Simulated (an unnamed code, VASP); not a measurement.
SiC: VASP beside the unnamed code

File POSCAR:

```
SiC
1.0
    0.0000000000      1.8618552353      1.8618552353
    1.8618552353      0.0000000000      1.8618552353
    1.8618552353      1.8618552353      0.0000000000
Si C
1 1
Direct
    0.0000000000      0.0000000000      0.0000000000
    0.5000000000      0.5000000000      0.5000000000
```

INCAR.step1

```
SYSTEM = SiC
  PREC = Accurate
  ENCUT = 660
  ISMEAR = 0
  SIGMA = 0.1
  LREAL = .False.
  LASPH = .True.
  NELM = 120
  GGA = PE
  ALGO = Normal
  EDIFF = 1E-5
  LWAVE = .True.
  LCHARG = .False.
  GGA_COMPAT = .False.
  IBRION = 2
  ISIF = 3
  EDIFFG = -0.005
  NELMIN = 4
  NSW = 100
```

The input INCAR.step2:

```
SYSTEM = SiC
  PREC = Accurate
  ENCUT = 660
  EDIFF = 1E-7
  ISMEAR = 0
  SIGMA = 0.1
  LREAL = .False.
  LASPH = .True.
  NELM = 120
  ALGO = Normal
  ISIF = 3
  LWAVE = .False.
  LCHARG = .False.
  METAGGA = R2SCAN
  LMIXTAU = .True.
  IBRION = 2
  NSW = 80
  EDIFFG = -0.05
  ISTART = 1
  GGA_COMPAT = .False.
  NELMIN = 4
```

Contents of KPOINTS:

```
Automatic mesh
0
Gamma
  10 10 10
  0 0 0
```

Input for the unnamed code:

```yaml
crystal:
  lattice:
    - [0.0, 1.8618552353, 1.8618552353]
    - [1.8618552353, 0.0, 1.8618552353]
    - [1.8618552353, 1.8618552353, 0.0]
  atoms:
    - { symbol: Si, position: [0.0, 0.0, 0.0] }
    - { symbol: C, position: [0.5, 0.5, 0.5] }
basis:
  ecutwfc: 500
kpoints:
  mp_grid: { grid: [10, 10, 10] }
hamiltonian:
  xc: r2scan
scf:
  occupations: { method: gaussian, width: 0.1 }
output:
  forces: true
  stress: true
  eigenvalues: true
relax:
  adjacent_minimum: "off"
  f_tol: 0.05
  max_steps: 60
  cell: { stress_tol: 0.5 }
```

Alike in both runs: task relaxation of cell and atoms; functional r2SCAN; k mesh 10 × 10 × 10; occupations gaussian, width 0.1 eV; no spin polarisation.

|  | VASP | unnamed code |
| --- | --- | --- |
| version | VASP 6.6.1 | unnamed code |
| potentials or method | VASP PAW PBE potentials, release 64 (Si, C), cutoff 660 eV | scalar-relativistic, plane waves, PAW |
| valence electrons in the cell | 8 | 8 |

```csv
,VASP,unnamed code,unnamed code less VASP
"gap on the k mesh at the Fermi level, each at its own relaxed structure (eV)",none,none,-
relaxed volume (Å³/atom),8.17,8.17,-0.001
relaxed cell length with the largest relative difference (Å),2.848,2.848,-0.0001
```

VASP's potentials were made for PBE, not for r2SCAN. A gap of «none» marks a metal or a gap that the smearing closes.

Noted on VASP's run: the volume moved by over 15 %.

Run times:

|  | VASP | unnamed code |
| --- | --- | --- |
| wall time | not given | 31 s |
| run on | 1 core | 1 thread |
| processor | Intel Xeon 6975P-C (Granite Rapids) | Intel Xeon at 2.5 GHz (Skylake/Cascade Lake) |
| launch command | `mpirun -np 1 vasp_std > vasp.out` | `dft run input.yaml --threads 1 --pin off --max-ram 2560MiB --backend cpu --events-out ev --progress --plain --runs-dir out` |

Each time is that of a single run on a host shared with other jobs, which can slow it. The unnamed code's time covers its whole relaxation, of 6 steps. The unnamed code was a development build. These times show the scale of the cost.
